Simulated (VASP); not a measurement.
NbC:

```
CELL_PARAMETERS angstrom
0.00000 2.23455 2.23455
2.23455 0.00000 2.23455
2.23455 2.23455 0.00000
ATOMIC_POSITIONS crystal
Nb 0.00000 0.00000 0.00000
C 0.50000 0.50000 0.50000
```

Base run:

```yaml
Program: VASP 6.6.1
Functional: BLYP
Potentials_or_basis: VASP PAW PBE potentials, release 64 (Nb_sv, C)
Cutoff: 600 eV
k_mesh: 10 × 10 × 10
Occupations: fermi-dirac, width 0.05 eV
Spin: no spin polarisation
```

Its results: band gap on the k mesh zero (an odd number of electrons rules out a gap without spin polarisation); pressure 13.9 GPa.

Question: The run is repeated on the same cell with these changes: functional from BLYP to HF; cutoff from 600 eV to 520 eV; k mesh from 10 × 10 × 10 to 6 × 6 × 6. What comes out?

Answer: Band gap on the k mesh zero (an odd number of electrons rules out a gap without spin polarisation); pressure 3.3 GPa.

Several settings changed at once.

Caveats: some runs use coarse meshes; the PAW data sets were made with another functional, which shifts forces and pressure a little; an odd number of electrons without spin polarisation forces a metal; a magnetic or distorted state may lie lower; the cell stands under pressure (at least some runs).

Wall-clock times with 2 atoms in the input: BLYP single point, 44 s on one MPI rank of Intel Xeon Platinum 8259CL (Skylake/Cascade Lake); HF single point, 68 min on one MPI rank of virtual AMD Turin. Launch command: `mpirun -np 1 vasp_std > vasp.out`. This isn't a like-for-like benchmark. The hosts were shared with other jobs, which can slow a run.
